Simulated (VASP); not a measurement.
Mn: single point with RPBE

Crystal: Mn.

```
Mn
1.0
    -1.40212    1.40212    1.40212
     1.40212   -1.40212    1.40212
     1.40212    1.40212   -1.40212
Mn
1
Direct
  0.00000 0.00000 0.00000
```

- Program: VASP 6.6.1
- Task: single point
- Functional: RPBE
- Potentials or basis: VASP PAW PBE potentials, release 64 (Mn_pv)
- Cutoff: 520 eV
- k mesh: 26 × 26 × 26
- Occupations: fermi-dirac, width 0.1 eV
- Spin: no spin polarisation

```
Pressure : 0.0 GPa
```

Levels at points of the mesh, in eV from the Fermi level:
```csv
k point,band 2,band 3,band 4,band 5,band 6,band 7,band 8,band 9,band 10,band 11
"(0.00, 0.00, 0.00)",-48.08,-48.08,-8.53,-1.54,-1.54,-1.54,0.34,0.34,23.49,23.49
"(0.50, 0.00, 0.00)",-48.31,-48.08,-4.82,-2.94,0.33,0.60,0.63,1.84,9.01,17.76
"(0.50, 0.50, 0.50)",-48.57,-48.57,-4.63,-4.63,1.50,1.50,1.50,10.41,10.41,10.41
```

Wall time 47 s on 1 thread of AMD EPYC 7R43 64-Core Processor (Zen 3), with other jobs on the host, peak memory 0.13 GiB.

Caveat: the PAW data sets were made with another functional, which shifts forces and pressure a little; the run has no spin polarisation. Spin polarisation is off, so any magnetic state and its effect on volume and gap are missing.
